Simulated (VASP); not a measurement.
ZrO2:

```
Zr O
1.0
     3.59610    0.00000    0.00000
     0.00000    3.59610    0.00000
     0.00000    0.00000    5.17700
Zr O
2 4
Direct
  0.00110 0.00386 0.99918
  0.50766 0.50206 0.49511
  0.99524 0.48201 0.20210
  0.99913 0.49868 0.70319
  0.50038 0.00068 0.30318
  0.49648 0.01272 0.79724
```

Base run:

| Item | Value |
| --- | --- |
| Program | VASP 6.6.1 |
| Functional | PBE |
| Potentials or basis | VASP PAW PBE potentials, release 64 (Zr_sv, O) |
| Cutoff | 600 eV |
| k mesh | 6 × 6 × 6, shifted |
| Occupations | gaussian, width 0.05 eV |
| Spin | no spin polarisation |

Its results: band gap on the k mesh 4.29 eV (least direct gap 4.37 eV); pressure 6.4 GPa; largest force 1.236 eV/Å.

Task: The run is repeated on the same cell with these changes: k mesh from 6 × 6 × 6, shifted to 6 × 6 × 6, through Γ. What comes out?

Result: Band gap on the k mesh 3.98 eV (least direct gap 4.07 eV); pressure 6.4 GPa; largest force 1.236 eV/Å.

Caveats: the cell stands under pressure; forces of over 1 eV/Å act on the atoms, so gaps and moduli don't describe the material at rest; a shifted mesh leaves out Γ, where band edges can lie (at least some runs).

A k mesh can miss the band edges.

Run times: of two timed runs behind this (PBE single point; inputs of 6 atoms), the shorter took 7.7 min of wall time and the longer 7.9 min, on one MPI rank of virtual AMD Turin. Launch command: `mpirun -np 1 vasp_std > vasp.out`. The hosts were shared, so the times are rough.
